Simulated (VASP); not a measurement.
HClF2, 4 atoms in the cell. The structure is hexagonal, space group P6/mmm (No. 191). Conventional cell: a = 3.629 Å, b = 3.629 Å, c = 6.214 Å, α = 90.00°, β = 90.00°, γ = 120.00°. Within 1.9 Å of H (site symmetry 6/mmm) lie 2 F at 1.39 Å. Within 2.3 Å of Cl (site symmetry 6/mmm) lie 2 F at 1.72 Å. Within 1.9 Å of F (site symmetry 6mm) lie 1 H at 1.39 Å and 1 Cl at 1.72 Å. The cell was generated, and may not be a known phase.

```yaml
Program: VASP 6.6.1
Task: single point
Functional: PBE
Dispersion: D3(BJ)
Potentials_or_basis: VASP PAW PBE potentials, release 64 (H, Cl, F)
Cutoff: 520 eV
k_mesh: 6 × 6 × 4
Occupations: gaussian, width 0.1 eV
Spin: no spin polarisation
Dipole_correction: no
Further_INCAR_settings: ALGO = Normal; EDIFF = 1e-07; NBANDS = 19
```

Potentials or basis: VASP PAW PBE potentials, release 64 (H, Cl, F).

Command:

```bash
$ cat potpaw_PBE.64/H/POTCAR potpaw_PBE.64/Cl/POTCAR potpaw_PBE.64/F/POTCAR > POTCAR
$ mpirun -np 1 vasp_std > vasp.out
```

Hardware: 1 thread of Intel(R) Xeon(R) 6975P-C (Granite Rapids), with other jobs on the host.

**Question.** Estimate the wall time of this run.

**Answer.** Run time: 19 s on 1 thread of Intel(R) Xeon(R) 6975P-C (Granite Rapids), on a shared host, peak memory 0.19 GiB. Counts: scf iterations 17, k points 21.
